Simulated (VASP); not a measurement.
A run of VASP 6.6.1 is set up as follows.

File INCAR:

```
PREC = Accurate
ENCUT = 520
EDIFF = 1E-6
ISMEAR = 0
SIGMA = 0.1
LREAL = F
LASPH = T
NELM = 150
ALGO = Normal
ISIF = 2
LWAVE = F
LCHARG = F
ISPIN = 2
MAGMOM = -4 -4 4 4 3 3 -3 3 -3 3
LORBIT = 11
LMAXMIX = 4
GGA = PE
NBANDS = 58
```

File KPOINTS:

```
regular mesh
0
Gamma
  6 6 1
```

Contents of POSCAR:

```
Fe2Co3
1.0
    2.4805433451      0.0000000029      0.0000000000
   -1.2402716750      2.1482135507      0.0000000000
    0.0000000000      0.0000000000     20.2774431887
Fe Co
4 6
Direct
    0.3333333333      0.6666666667      0.0489241176
    0.3333333333      0.6666666667      0.4510758458
    0.6666666667      0.3333333333      0.9510769725
    0.6666666667      0.3333333333      0.5489240261
    0.3333333333      0.6666666667      0.6499700319
    0.3333333333      0.6666666667      0.8500304997
    0.3333333333      0.6666666667      0.2499997222
    0.6666666667      0.3333333333      0.7500001495
    0.6666666667      0.3333333333      0.1499689547
    0.6666666667      0.3333333333      0.3500296801
```

Potentials or basis: VASP PAW PBE potentials, release 64 (Fe, Co).

Command:

```bash
$ cat potpaw_PBE.64/Fe/POTCAR potpaw_PBE.64/Co/POTCAR > POTCAR
$ mpirun -np 1 vasp_std > vasp.out
```

Estimate the band gap on the k mesh.

zero (filled and empty bands overlap).

What does it give for the site moments?

Fe -1.65, +1.65 (each value once); Co +1.51, -1.65, +1.65, -1.51 (each value once) μB.

Predict the net moment.

0.00 μB per cell.

Estimate the largest force.

0.042 eV/Å.

Stress tensor (GPa, compression positive):
```
-0.26  0.00  0.00
 0.00 -0.26  0.00
 0.00  0.00 -0.37
```

Caveat: the k points lie up to 0.49 Å⁻¹ apart, too coarse for converged energies and pressures of a metal.

Run time: the PBE single point behind this (10 atoms in its input) took 4 min (wall time) on one MPI rank of Intel Xeon 6975P-C (Granite Rapids). The host was shared, so the time is rough.
